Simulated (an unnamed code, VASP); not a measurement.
Ca2Si3N3 in VASP and in the unnamed code

```
Ca Si N
1.0
    10.20851    0.00000    0.00000
     0.00000    2.46705    4.20450
     0.00000   -2.46705    4.20450
Ca Si N
2 3 3
Direct
  0.81781 0.40543 0.40543
  0.18219 0.40543 0.40543
  0.85575 0.08831 0.08831
  0.14425 0.08831 0.08831
  0.00000 0.75029 0.75029
  0.13515 0.88474 0.88474
  0.86485 0.88474 0.88474
  0.00000 0.21279 0.21279
```

Alike in both runs: functional PBE; k mesh 4 × 8 × 8; occupations gaussian, width 0.1 eV; no spin polarisation.

The unnamed code relaxed the structure, and its values are those at the end. VASP's run is a single point on that final structure, the one shown.

```csv
,VASP,unnamed code
version,VASP 6.6.1,unnamed code
potentials or method,"VASP PAW PBE potentials, release 64 (Ca_sv, Si, N)","scalar-relativistic, plane waves, PAW"
plane-wave cutoff (eV),520,420
valence electrons in the cell,47,47
```

The unnamed code gave:

| Property | Result |
| --- | --- |
| gap on the k mesh at the Fermi level (eV) | none |
| pressure (GPa) | 0.0 |
| rms of the force components (eV/Å) | 0.001 |

Which values does VASP return?

gap on the k mesh at the Fermi level (eV): none; pressure (GPa): 0.1; rms of the force components (eV/Å): 0.011.

A gap of «none» marks a metal or a gap that the smearing closes. The functional is the same, so the differences come from potentials, cutoffs and numerics. The unnamed code's warnings: xc potential rough in thin density.

Run times:

|  | VASP | unnamed code |
| --- | --- | --- |
| wall time | not given | 120 s |
| run on | 1 core | 1 thread |
| processor | Intel Xeon 6975P-C (Granite Rapids) | Arm Neoverse V1 |
| launch command | `mpirun -np 1 vasp_std > vasp.out` | `dft run input.yaml --threads 1 --pin off --max-ram 2560MiB --backend cpu --events-out ev --progress --plain --runs-dir out` |

Each time is that of a single run on a host shared with other jobs, which can slow it. The unnamed code's time covers its whole relaxation, of 2 steps. The unnamed code was a development build.
